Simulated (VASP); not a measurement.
# ZnO (P1) in VASP: notebook, part 2 of 2

VASP 6.6.1. Earlier steps stand in the parts before.

## Step 3: Single point, PBEsol (dynamics (nvt langevin) at 2600 K, volume x 1.1, from the last frame before)

Input file INCAR:

```
  PREC = Accurate
  ENCUT = 520
  EDIFF = 1E-7
  ISMEAR = -1
  SIGMA = 0.2241
  LREAL = Auto
  LASPH = True
  NELM = 80
  ALGO = Normal
  ISIF = 2
  LWAVE = False
  LCHARG = False
  GGA = PS
  NBANDS = 86
```

Input file KPOINTS:

```
Automatic mesh
0
Gamma
  2 2 2
  0.5 0.5 0.5
```

Input file POSCAR:

```
ZnO
1.0
    0.0000000000      5.6956778689     -3.3639725249
    0.0000000000     -5.6956778689     -3.3639725249
   -5.6956778689      0.0000000000      3.3639725249
Zn O
8 8
Direct
    0.2869247268      0.0901355077      0.8800643427
    0.7222862799      0.5228260881      0.7621075313
    0.2744241740      0.3955391696      0.2454592820
    0.7589616016      0.8686277405      0.1934486158
    0.3434929317     -0.0148256121      0.3124846666
    0.8887972094      0.5708457659      0.3211152460
    0.6949673902     -0.0579600223      0.6971175497
    0.1352270874      0.4423647171      0.6665027565
    0.9815319050      0.7489169238      0.1424908534
    0.4761119764      0.2440300311      0.2203546319
    0.5439740614      0.6875193985      0.8267184536
    0.0446663414      0.2168339082      0.8277947083
    0.5171786177      0.7637440016      0.3731262633
    0.0011563876      0.2314613715      0.3483695963
    0.5254201642      0.1886391797      0.7388000334
    0.0255108085      0.7073550226      0.6616339770
```

Potentials or basis: VASP PAW PBE potentials, release 64 (Zn, O).

Run with:

```sh
$ cat potpaw_PBE.64/Zn/POTCAR potpaw_PBE.64/O/POTCAR > POTCAR
$ mpirun -np 1 vasp_std > vasp.out
```

OUTCAR:

```text
PREC = Accurate
   ENCUT = 520
   EDIFF = 1E-7
   ISMEAR = -1
   LREAL = Auto
   LASPH = True
   NELM = 80
   ISIF = 2
   GGA = PS

 ion  position               nearest neighbor table
   1  0.287  0.090  0.880-  10 1.95  15 1.97  16 2.02  12 2.13   3 2.77
   2  0.722  0.523  0.762-  15 1.88  11 2.01  16 2.17   9 2.20   7 2.99   4 3.03
   3  0.274  0.396  0.245-  13 1.92  14 2.01  10 2.03  12 2.40   1 2.77
   4  0.759  0.869  0.193-  14 1.88   9 2.04  11 2.10  13 2.19   6 2.73   2 3.03
   5  0.343  0.985  0.312-  10 1.85   9 1.88  13 2.31  15 2.44   6 2.96
   6  0.889  0.571  0.321-   9 1.89  16 1.95  10 2.28   4 2.73   5 2.96   8 3.00
   7  0.695  0.942  0.697-  13 1.85  12 1.87  11 2.03  15 2.39   2 2.99
   8  0.135  0.442  0.667-  14 1.87  12 2.00  11 2.11  16 2.20   6 3.00
   9  0.982  0.749  0.142-   5 1.88   6 1.89   4 2.04   2 2.20
  10  0.476  0.244  0.220-   5 1.85   1 1.95   3 2.03   6 2.28
  11  0.544  0.688  0.827-   2 2.01   7 2.03   4 2.10   8 2.11
  12  0.045  0.217  0.828-   7 1.87   8 2.00   1 2.13   3 2.40
  13  0.517  0.764  0.373-   7 1.85   3 1.92   4 2.19   5 2.31
  14  0.001  0.231  0.348-   8 1.87   4 1.88   3 2.01
  15  0.525  0.189  0.739-   2 1.88   1 1.97   7 2.39   5 2.44
  16  0.026  0.707  0.662-   6 1.95   1 2.02   2 2.17   8 2.20

  LATTYP: Found a body centered tetragonal cell.
 ALAT       =     8.0549048891
 C/A-ratio  =     0.8352606446

  Lattice vectors:

 A1 = (   0.0000000000,   5.6956778689,  -3.3639725249)
 A2 = (   0.0000000000,  -5.6956778689,  -3.3639725249)
 A3 = (  -5.6956778689,   0.0000000000,   3.3639725249)

Analysis of symmetry for initial positions (statically):
=====================================================================
 Subroutine PRICEL returns:
 Original cell was already a primitive cell.

 Routine SETGRP: Setting up the symmetry group for a
 body centered tetragonal supercell.

 Subroutine GETGRP returns: Found  1 space group operations
 (whereof  1 operations were pure point group operations)
[... 147 lines left out ...]
   LORBIT       =      0    0 simple, 1 ext, 2 COOP (PROOUT), +10 PAW based schemes
   GGA     = PS    functional components
   LHFCALC =     F    Hartree Fock is set to
   AEXX    =    0.0000 exact exchange contribution
   IVDW    =     0    specifies the selected vdW correction
   LEPSILON=     F    determine dielectric tensor
   LRPA    =     F    only Hartree local field effects (RPA)
 non-spin polarized calculation
  energy-cutoff  :      520.00
  volume of cell :      218.26
 maximum number of plane-waves:      5880
 NGX is ok and might be reduce to    50
   NGX = 25   NGY = 25   NGZ = 25

 number of electron     143.9999992 magnetization

 Free energy of the ion-electron system (eV)
  ---------------------------------------------------
  ext. energy  EPLUGINS =         0.00000000
  ---------------------------------------------------
  free energy    TOTEN  =       -73.58182822 eV

  energy without entropy =      -73.52740464  energy(sigma->0) =      -73.55461643

 E-fermi :   1.0917     XC(G=0): -10.4216

 val. band max:       -0.0709451891   @ k =   0.2500  -0.2500   0.2500
 cond. band min:       1.9740070109   @ k =  -0.2500   0.2500   0.2500
 fundamental gap:      2.0449522001
 Fermi energy:         1.0916961982

 k-point     1 :       0.2500    0.2500    0.2500
  band No.  band energies     occupation
      1     -17.6430      2.00000
      2     -17.4558      2.00000
      3     -17.0532      2.00000
      4     -16.8831      2.00000
      5     -16.6869      2.00000
      6     -16.4539      2.00000
[... 337 lines left out ...]
     83       7.7400      0.00000
     84       7.9910      0.00000
 [bands above 84 left out]

------------------------ aborting loop because EDIFF is reached ----------------------------------------

  FORCE on cell =-STRESS in cart. coord.  units (eV):
  Direction    XX          YY          ZZ          XY          YZ          ZX
  --------------------------------------------------------------------------------------
  -------------------------------------------------------------------------------------
  Total       -8.1509337    -11.0314816    -11.4505195      0.3286531      2.3390649      3.3271594
  in kB      -59.8335358    -80.9787662    -84.0547963      2.4125427     17.1703673     24.4236698
  external PRESSURE =     -74.9556994 kB  Pullay stress =       0.0000000 kB

 VOLUME and BASIS-vectors are now :
 -----------------------------------------------------------------------------
  energy-cutoff  :      520.00
  volume of cell :      218.26
      direct lattice vectors                 reciprocal lattice vectors
     0.000000000  5.695677869 -3.363972525    -0.087785864  0.087785864 -0.148633794
     0.000000000 -5.695677869 -3.363972525    -0.087785864 -0.087785864 -0.148633794
    -5.695677869  0.000000000  3.363972525    -0.175571727  0.000000000  0.000000000

 POSITION                                       TOTAL-FORCE (eV/Angst)
 -----------------------------------------------------------------------------------
     -5.01256      1.12085      1.69209         1.434521     -0.154630     -0.344703
     -4.34072      1.13606     -1.62482        -0.486147      0.176235     -0.583161
     -1.39806     -0.68983     -1.42802         0.506715     -0.429679      0.575309
     -1.10182     -0.62462     -4.82441         0.675833     -0.717218      0.487444
     -1.77981     -3.65481     -3.41841        -1.570144      1.260396      0.393578
     -1.82897      1.81095     -3.82998        -0.530351      0.413694      1.351958
[... 8 lines left out ...]
     -4.20797      1.91820      0.08323         1.216016      0.737642      0.166249
     -3.76845     -3.88357     -0.23962         0.010179      0.420683      1.343190
 -----------------------------------------------------------------------------------
    total drift:                                0.001947     -0.002138      0.005051

  FREE ENERGIE OF THE ION-ELECTRON SYSTEM (eV)
  ---------------------------------------------------
  free  energy   TOTEN  =       -73.5818282222 eV

  energy  without entropy=      -73.5274046385  energy(sigma->0) =      -73.55461643
```

It took 1.8 min on 1 thread of Intel Xeon 6975P-C (Granite Rapids), shared host; peak memory 0.36 GiB.

Results:

| Item | Value |
| --- | --- |
| Free energy | -73.5818 eV |
| Pressure | -7.5 GPa |
| Largest force | 2.369 eV/Å |
| Band gap on the k mesh | 2.04 eV, indirect (least direct gap 2.05 eV) |

Forces in eV/Å, atoms in the order of the input:
```
Zn   1.435 -0.155 -0.345
Zn  -0.486  0.176 -0.583
Zn   0.507 -0.430  0.575
Zn   0.676 -0.717  0.487
Zn  -1.570  1.260  0.394
Zn  -0.530  0.414  1.352
Zn  -1.433 -0.882  0.503
Zn  -1.489  0.146 -0.250
O    0.093  0.009  1.076
O   -0.073 -0.427 -1.334
O   -0.161 -0.359 -0.247
O   -1.246  0.704 -0.868
O    2.151 -0.509 -0.854
O    0.902 -0.389 -1.416
O    1.216  0.738  0.166
O    0.010  0.421  1.343
```

Stress tensor (GPa, compression positive):
```
-5.98  0.24  2.44
 0.24 -8.10  1.72
 2.44  1.72 -8.41
```

Levels at points of the mesh, in eV from the valence-band top:
```csv
k point,band 69,band 70,band 71,band 72,band 73,band 74,band 75,band 76
"(0.25, 0.25, 0.25)",-0.53,-0.38,-0.31,-0.12,3.46,3.76,4.01,4.23
```

Caveat: the k points lie up to 0.61 Å⁻¹ apart; the PAW data sets were made with another functional, which shifts forces and pressure a little.

## Step 4: Single point, PBEsol (dynamics (nvt langevin) at 2600 K, volume x 1.1, from the last frame before)

Input file INCAR:

```
SYSTEM = ZnO
ALGO = Normal
EDIFF = 1E-6
ENCUT = 520
GGA = PS
ISIF = 2
ISMEAR = -1
LASPH = .True.
LCHARG = .False.
LREAL = Auto
LWAVE = .False.
NBANDS = 86
NELM = 100
PREC = Accurate
SIGMA = 0.2241
```

KPOINTS is that of step 3.

Input file POSCAR:

```
ZnO
1.0
    0.0000000000      5.6956778689     -3.3639725249
    0.0000000000     -5.6956778689     -3.3639725249
   -5.6956778689      0.0000000000      3.3639725249
Zn O
8 8
Direct
    0.1600109559     -0.0043454248      0.7669401431
    0.6739669487      0.4753340509      0.7521627976
    0.2594466524      0.2971605128      0.2143344529
    0.7522480398      0.8775323372      0.1750562484
    0.3740244387     -0.0009670986      0.3051857988
    0.8948211351      0.5132054521      0.3209900634
    0.6862997920     -0.0655468009      0.6707314016
    0.1274378818      0.4070883530      0.7062823939
    0.9772817250      0.7489032896      0.1894411912
    0.4991433009      0.2567252724      0.2093132771
    0.5812469998      0.7508004792      0.8445654952
    0.0910791668      0.2295508322      0.8616596853
    0.4613080602      0.7526661809      0.3354819293
    0.0015664942      0.2918776807      0.3235017925
    0.5374206147      0.1477616398      0.7219444454
   -0.0164743692      0.5935425734      0.6758745998
```

Run with:

```sh
$ cat potpaw_PBE.64/Zn/POTCAR potpaw_PBE.64/O/POTCAR > POTCAR
$ mpirun -np 1 vasp_std > vasp.out
```

Wall time 1.9 min (1 thread of Intel Xeon 6975P-C (Granite Rapids), shared host); peak memory 0.35 GiB.

It converged, with:

```yaml
Free_energy: -71.6808 eV
Pressure: -5.7 GPa
Largest_force: 4.837 eV/Å
Band_gap_on_the_k_mesh: 1.89 eV, indirect (least direct gap 1.90 eV)
```

Forces on the atoms (eV/Å):
```
Zn   0.319  3.598 -0.282
Zn  -1.181 -0.592 -1.183
Zn  -0.794 -4.759  0.342
Zn  -0.824 -0.329  0.117
Zn  -0.618  1.518  2.012
Zn   0.148 -0.115  0.350
Zn   0.082 -1.398  0.426
Zn   1.939 -1.749 -3.543
O   -0.310 -0.665 -0.201
O    0.324  1.890 -0.915
O    0.952  1.548  1.265
O   -0.931  0.876  2.560
O    0.493  0.867 -1.582
O   -0.193  2.299  0.563
O    0.836 -0.773  1.194
O   -0.241 -2.217 -1.122
```

Stress tensor (GPa, compression positive):
```
-5.09 -1.89 -1.45
-1.89 -2.88  3.00
-1.45  3.00 -9.26
```

Levels at points of the mesh, in eV from the valence-band top:
| k point | band 68 | band 69 | band 70 | band 71 | band 72 | band 73 | band 74 | band 75 | band 76 | band 77 |
| --- | --- | --- | --- | --- | --- | --- | --- | --- | --- | --- |
| (0.25, 0.25, 0.25) | -0.59 | -0.54 | -0.31 | -0.26 | -0.06 | 2.90 | 3.32 | 4.00 | 4.49 | 5.82 |

Caveat: the k points lie up to 0.61 Å⁻¹ apart; the PAW data sets were made with another functional, which shifts forces and pressure a little. A k mesh can miss the band edges.
